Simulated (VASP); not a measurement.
# RaH2 (Fm-3m) in VASP: further runs, part 2 of 2

VASP 6.6.1. The steps go on from the part before.

### 3 Single point, PBEsol (22.43 Å³/atom)

This run uses another cell than the first one, of 22.43 Å³/atom.

Contents of INCAR:

```
SYSTEM = RaH2
PREC = Accurate
ENCUT = 500
EDIFF = 1E-6
ISMEAR = 0
SIGMA = 0.05
LREAL = .False.
LASPH = .True.
NELM = 120
ALGO = Normal
ISIF = 2
LWAVE = .False.
LCHARG = .False.
GGA = PS
NBANDS = 13
GGA_COMPAT = .False.
```

Contents of KPOINTS:

```
Automatic mesh
0
Gamma
  6 6 6
  0 0 0
```

Contents of POSCAR:

```
RaH2
1.0
    0.0000000000      3.2281081381      3.2281081381
    3.2281081381      0.0000000000      3.2281081381
    3.2281081381      3.2281081381      0.0000000000
Ra H
1 2
Direct
    0.0000000000      0.0000000000      0.0000000000
    0.2500000000      0.2500000000      0.2500000000
    0.7500000000      0.7500000000      0.7500000000
```

Potentials or basis: VASP PAW PBE potentials, release 64 (Ra_sv, H).

The run is started by

```sh
cat potpaw_PBE.64/Ra_sv/POTCAR potpaw_PBE.64/H/POTCAR > POTCAR
mpirun -np 1 vasp_std > vasp.out
```

OUTCAR:

```text
SYSTEM = RaH2
   PREC = Accurate
   ENCUT = 500
   EDIFF = 1E-6
   ISMEAR = 0
   LREAL = .False.
   LASPH = .True.
   NELM = 120
   ISIF = 2
   GGA = PS

 ion  position               nearest neighbor table
   1  0.000  0.000  0.000-
   2  0.250  0.250  0.250-
   3  0.750  0.750  0.750-

  LATTYP: Found a face centered cubic cell.
 ALAT       =     6.4562162762

  Lattice vectors:

 A1 = (   0.0000000000,   3.2281081381,   3.2281081381)
 A2 = (   3.2281081381,   0.0000000000,   3.2281081381)
 A3 = (   3.2281081381,   3.2281081381,   0.0000000000)

Analysis of symmetry for initial positions (statically):
=====================================================================
 Subroutine PRICEL returns:
 Original cell was already a primitive cell.

 Routine SETGRP: Setting up the symmetry group for a
 face centered cubic supercell.

 Subroutine GETGRP returns: Found 48 space group operations
 (whereof 48 operations were pure point group operations)
 out of a pool of 48 trial point group operations.

The static configuration has the point symmetry O_h .

Analysis of symmetry for dynamics (positions and initial velocities):
=====================================================================
 Subroutine PRICEL returns:
 Original cell was already a primitive cell.

 Routine SETGRP: Setting up the symmetry group for a
 face centered cubic supercell.

 Subroutine GETGRP returns: Found 48 space group operations
 (whereof 48 operations were pure point group operations)
 out of a pool of 48 trial point group operations.

The dynamic configuration has the point symmetry O_h .

 Subroutine INISYM returns: Found 48 space group operations
 (whereof 48 operations are pure point group operations),
 and found     1 'primitive' translations

----------------------------------------------------------------------------------------

[... 114 lines left out ...]
   LEPSILON=     F    determine dielectric tensor
   LRPA    =     F    only Hartree local field effects (RPA)
 non-spin polarized calculation
 Gauss-broadening in eV      SIGMA  =   0.05
  energy-cutoff  :      500.00
  volume of cell :       67.28
 maximum number of plane-waves:      1724
 NGX is ok and might be reduce to    36
   NGX = 17   NGY = 17   NGZ = 17

 number of electron      12.0000001 magnetization

 Free energy of the ion-electron system (eV)
  ---------------------------------------------------
  ext. energy  EPLUGINS =         0.00000000
  ---------------------------------------------------
  free energy    TOTEN  =        -9.28524827 eV

  energy without entropy =       -9.28524827  energy(sigma->0) =       -9.28524827

 E-fermi :   1.2860     XC(G=0):  -8.0520

 val. band max:        0.9799823017   @ k =   0.0000   0.0000   0.0000
 cond. band min:       2.3187553763   @ k =   0.5000   0.5000   0.0000
 fundamental gap:      1.3387730746
 Fermi energy:         1.2860078667

 k-point     1 :       0.0000    0.0000    0.0000
  band No.  band energies     occupation
      1     -27.3760      2.00000
      2      -8.8567      2.00000
      3      -8.8567      2.00000
      4      -8.8567      2.00000
      5      -2.5118      2.00000
      6       0.9800      2.00000
      7       4.8937      0.00000
      8       4.8937      0.00000
      9       4.8937      0.00000
     10       7.2189      0.00000
     11       7.2189      0.00000
     12       8.6137      0.00000
     13       8.9235      0.00000
[... 226 lines left out ...]
  band No.  band energies     occupation
      1     -27.3323      2.00000
      2      -9.5309      2.00000
      3      -9.2555      2.00000
      4      -9.1132      2.00000
      5      -0.3291      2.00000
      6       0.4448      2.00000
      7       2.9493      0.00000
      8       5.4912      0.00000
      9       8.0019      0.00000
     10       8.4558      0.00000
     11       9.0087      0.00000
     12       9.0112      0.00000
     13      10.4778      0.00000

------------------------ aborting loop because EDIFF is reached ----------------------------------------

  FORCE on cell =-STRESS in cart. coord.  units (eV):
  Direction    XX          YY          ZZ          XY          YZ          ZX
  --------------------------------------------------------------------------------------
  -------------------------------------------------------------------------------------
  Total       -0.0271390     -0.0271390     -0.0271390      0.0000000     -0.0000000     -0.0000000
  in kB       -0.6462952     -0.6462952     -0.6462952      0.0000000     -0.0000000     -0.0000000
  external PRESSURE =      -0.6462952 kB  Pullay stress =       0.0000000 kB

 VOLUME and BASIS-vectors are now :
 -----------------------------------------------------------------------------
  energy-cutoff  :      500.00
  volume of cell :       67.28
      direct lattice vectors                 reciprocal lattice vectors
     0.000000000  3.228108138  3.228108138    -0.154889483  0.154889483  0.154889483
     3.228108138  0.000000000  3.228108138     0.154889483 -0.154889483  0.154889483
     3.228108138  3.228108138  0.000000000     0.154889483  0.154889483 -0.154889483

 POSITION                                       TOTAL-FORCE (eV/Angst)
 -----------------------------------------------------------------------------------
      0.00000      0.00000      0.00000         0.000000      0.000000      0.000000
      1.61405      1.61405      1.61405        -0.000000     -0.000000     -0.000000
      4.84216      4.84216      4.84216         0.000000      0.000000      0.000000
 -----------------------------------------------------------------------------------
    total drift:                               -0.000000      0.000000      0.000000

  FREE ENERGIE OF THE ION-ELECTRON SYSTEM (eV)
  ---------------------------------------------------
  free  energy   TOTEN  =        -9.2852482746 eV

  energy  without entropy=       -9.2852482746  energy(sigma->0) =       -9.28524827
```

It took 28 s on 1 thread of Intel Xeon Platinum 8488C (Sapphire Rapids), shared host; peak memory 0.21 GiB.

Results:

```
Free energy            : -9.2852 eV
Pressure               : -0.1 GPa
Band gap on the k mesh : 1.34 eV (least direct gap 1.48 eV)
```

Caveat: the PAW data sets were made with another functional, which shifts forces and pressure a little; spin-orbit coupling is left out, which moves the levels of the heavy elements.

### 4 Single point, PBEsol (22.87 Å³/atom)

This run uses another cell than the first one, of 22.87 Å³/atom.

Contents of INCAR:

```
SYSTEM = RaH2
PREC = Accurate ; ENCUT = 500
EDIFF = 1E-6 ; ISMEAR = 0
SIGMA = 0.05 ; LREAL = .False.
LASPH = .True. ; NELM = 120
ALGO = Normal ; ISIF = 2
LWAVE = .False. ; LCHARG = .False.
GGA = PS ; NBANDS = 13
GGA_COMPAT = .False.
```

Contents of KPOINTS:

```
regular mesh
0
Gamma
  6 6 6
  0 0 0
```

Contents of POSCAR:

```
RaH2
1.0
    0.0000000000      3.2494869607      3.2494869607
    3.2494869607      0.0000000000      3.2494869607
    3.2494869607      3.2494869607      0.0000000000
Ra H
1 2
Direct
    0.0000000000      0.0000000000      0.0000000000
    0.2500000000      0.2500000000      0.2500000000
    0.7500000000      0.7500000000      0.7500000000
```

Potentials or basis: VASP PAW PBE potentials, release 64 (Ra_sv, H).

The run is started by

```sh
cat potpaw_PBE.64/Ra_sv/POTCAR potpaw_PBE.64/H/POTCAR > POTCAR
mpirun -np 1 vasp_std > vasp.out
```

OUTCAR:

```text
SYSTEM = RaH2
   PREC = Accurate
   ENCUT = 500
   EDIFF = 1E-6
   ISMEAR = 0
   LREAL = .False.
   LASPH = .True.
   NELM = 120
   ISIF = 2
   GGA = PS

 ion  position               nearest neighbor table
   1  0.000  0.000  0.000-
   2  0.250  0.250  0.250-
   3  0.750  0.750  0.750-

  LATTYP: Found a face centered cubic cell.
 ALAT       =     6.4989739214

  Lattice vectors:

 A1 = (   0.0000000000,   3.2494869607,   3.2494869607)
 A2 = (   3.2494869607,   0.0000000000,   3.2494869607)
 A3 = (   3.2494869607,   3.2494869607,   0.0000000000)

Analysis of symmetry for initial positions (statically):
=====================================================================
 Subroutine PRICEL returns:
 Original cell was already a primitive cell.

 Routine SETGRP: Setting up the symmetry group for a
 face centered cubic supercell.

 Subroutine GETGRP returns: Found 48 space group operations
 (whereof 48 operations were pure point group operations)
 out of a pool of 48 trial point group operations.

The static configuration has the point symmetry O_h .

[... 168 lines left out ...]
      6       0.9001      2.00000
      7       4.7873      0.00000
      8       4.7873      0.00000
      9       4.7873      0.00000
     10       7.0651      0.00000
     11       7.0651      0.00000
     12       8.4439      0.00000
     13       8.8072      0.00000
[... 226 lines left out ...]
  band No.  band energies     occupation
      1     -27.4758      2.00000
      2      -9.6348      2.00000
      3      -9.3770      2.00000
      4      -9.2444      2.00000
      5      -0.4005      2.00000
      6       0.3284      2.00000
      7       2.8727      0.00000
      8       5.3573      0.00000
      9       7.8445      0.00000
     10       8.2900      0.00000
     11       8.7919      0.00000
     12       8.8085      0.00000
     13      10.2853      0.00000

------------------------ aborting loop because EDIFF is reached ----------------------------------------

  FORCE on cell =-STRESS in cart. coord.  units (eV):
  Direction    XX          YY          ZZ          XY          YZ          ZX
  --------------------------------------------------------------------------------------
  -------------------------------------------------------------------------------------
  Total       -0.2510855     -0.2510855     -0.2510855      0.0000000      0.0000000     -0.0000000
  in kB       -5.8621611     -5.8621611     -5.8621611      0.0000000      0.0000000     -0.0000000
  external PRESSURE =      -5.8621611 kB  Pullay stress =       0.0000000 kB

 VOLUME and BASIS-vectors are now :
 -----------------------------------------------------------------------------
  energy-cutoff  :      500.00
  volume of cell :       68.62
      direct lattice vectors                 reciprocal lattice vectors
     0.000000000  3.249486961  3.249486961    -0.153870444  0.153870444  0.153870444
     3.249486961  0.000000000  3.249486961     0.153870444 -0.153870444  0.153870444
     3.249486961  3.249486961  0.000000000     0.153870444  0.153870444 -0.153870444

 POSITION                                       TOTAL-FORCE (eV/Angst)
 -----------------------------------------------------------------------------------
      0.00000      0.00000      0.00000        -0.000000     -0.000000     -0.000000
      1.62474      1.62474      1.62474         0.000000     -0.000000     -0.000000
      4.87423      4.87423      4.87423         0.000000      0.000000      0.000000
 -----------------------------------------------------------------------------------
    total drift:                               -0.000000      0.000000      0.000000

  FREE ENERGIE OF THE ION-ELECTRON SYSTEM (eV)
  ---------------------------------------------------
  free  energy   TOTEN  =        -9.2830334716 eV

  energy  without entropy=       -9.2830334716  energy(sigma->0) =       -9.28303347
```

stdout:

```text
POSCAR found type information on POSCAR RaH
 POSCAR found :  2 types and       3 ions
 scaLAPACK will be used
 -----------------------------------------------------------------------------
|                                                                             |
|                                                                             |
|     You enforced a specific xc type in the INCAR file but a different       |
|     I HOPE YOU KNOW WHAT YOU ARE DOING!                                     |
|                                                                             |
 -----------------------------------------------------------------------------

 LDA part: xc-table for (Slater+PW92), standard interpolation
 POSCAR, INCAR and KPOINTS ok, starting setup
 FFT: planning ... GRIDC
 FFT: planning ... GRID_SOFT
 FFT: planning ... GRID
 WAVECAR not read
 entering main loop
```

It took 32 s on 1 thread of Intel Xeon Platinum 8488C (Sapphire Rapids), shared host; peak memory 0.21 GiB.

What came out:

- Free energy: -9.2830 eV
- Pressure: -0.6 GPa
- Band gap on the k mesh: 1.35 eV (least direct gap 1.56 eV)

Levels at points of the mesh, in eV from the valence-band top:
| k point | band 2 | band 3 | band 4 | band 5 | band 6 | band 7 | band 8 | band 9 | band 10 | band 11 |
| --- | --- | --- | --- | --- | --- | --- | --- | --- | --- | --- |
| (0.00, 0.00, 0.00) | -9.90 | -9.90 | -9.90 | -3.46 | 0.00 | 3.89 | 3.89 | 3.89 | 6.17 | 6.17 |
| (0.50, 0.00, 0.00) | -10.66 | -9.99 | -9.99 | -2.22 | -0.20 | 3.91 | 3.91 | 4.89 | 6.97 | 7.59 |
| (0.50, 0.50, 0.00) | -10.65 | -10.14 | -10.14 | -1.66 | -0.21 | 1.35 | 6.75 | 6.75 | 7.77 | 7.89 |

Caveat: the PAW data sets were made with another functional, which shifts forces and pressure a little; spin-orbit coupling is left out, which moves the levels of the heavy elements.

### 5 Summary

| cell | gap on the mesh (eV) | pressure (GPa) |
| --- | --- | --- |
| a = 4.586 Å, angles 60.0°, 3 atoms | 1.35 | -0.4 |
| a = 4.565 Å, angles 60.0°, 3 atoms | 1.34 | -0.1 |
| a = 4.595 Å, angles 60.0°, 3 atoms | 1.35 | -0.6 |

Alike in all rows: task single point; level PBEsol; potentials or basis VASP PAW PBE potentials, release 64 (Ra_sv, H); no spin polarisation; k mesh 6 × 6 × 6; cutoff (eV) 500; smearing gaussian 0.05 eV.

Caveats: the PAW data sets were made with another functional, which shifts forces and pressure a little; spin-orbit coupling is left out, which moves the levels of the heavy elements.

Absolute energies hang on the potentials; compare differences alone.
